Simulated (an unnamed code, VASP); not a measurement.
**Sc2Al3As3: VASP beside the unnamed code**

```
CELL_PARAMETERS angstrom
3.73756 0.00000 0.00000
0.00000 4.09667 0.00000
0.00000 0.00000 9.53848
ATOMIC_POSITIONS crystal
Sc 0.00000 0.00000 0.77413
Sc 0.00000 0.00000 0.22587
Al 0.50000 0.00000 0.50000
Al 0.00000 0.50000 0.00000
Al 0.00000 0.50000 0.50000
As 0.50000 0.50000 0.70549
As 0.50000 0.50000 0.29451
As 0.50000 0.00000 0.00000
```

Change from the starting cell: species swapped into the Ca2Tl3Pb3 type (Pmmm, No. 47).

Alike in both runs: functional PBE; k mesh 4 × 4 × 2; occupations gaussian, width 0.2 eV; no spin polarisation.

The unnamed code relaxed the structure, and its values are those at the end. VASP's run is a single point on that final structure, the one shown.

|  | VASP | unnamed code |
| --- | --- | --- |
| version | VASP 6.6.1 | unnamed code |
| potentials or method | VASP PAW PBE potentials, release 64 (Sc_sv, Al, As) | scalar-relativistic, plane waves, PAW |
| plane-wave cutoff (eV) | 520 | 420 |
| valence electrons in the cell | 46 | 76 |

|  | VASP | unnamed code | unnamed code less VASP |
| --- | --- | --- | --- |
| gap on the k mesh at the Fermi level (eV) | none | none | - |
| pressure (GPa) | 0.3 | 0.1 | -0.19 |
| rms of the force components (eV/Å) | 0.022 | 0.020 | -0.0016 |

A gap of «none» marks a metal or a gap that the smearing closes. With one functional, cell and mesh, what is left measures potentials, basis and numerics. VASP's potentials hold 46 valence electrons a cell and the unnamed code's 76, so a difference there can come from the potentials and not from the codes.

The k mesh is coarse, so the values compare programs but aren't converged.

Cost of the runs:

|  | VASP | unnamed code |
| --- | --- | --- |
| wall time | not given | 76 s |
| run on | 1 core | 1 thread |
| processor | virtual AMD Turin | Arm Neoverse V1 |
| launch command | `mpirun -np 1 vasp_std > vasp.out` | `dft run input.yaml --threads 1 --pin off --max-ram 2560MiB --backend cpu --events-out ev --progress --plain --runs-dir out` |

Each run was timed once on a shared host, so it is rough. The unnamed code's time covers its whole relaxation, of 7 steps. The unnamed code was a development build.
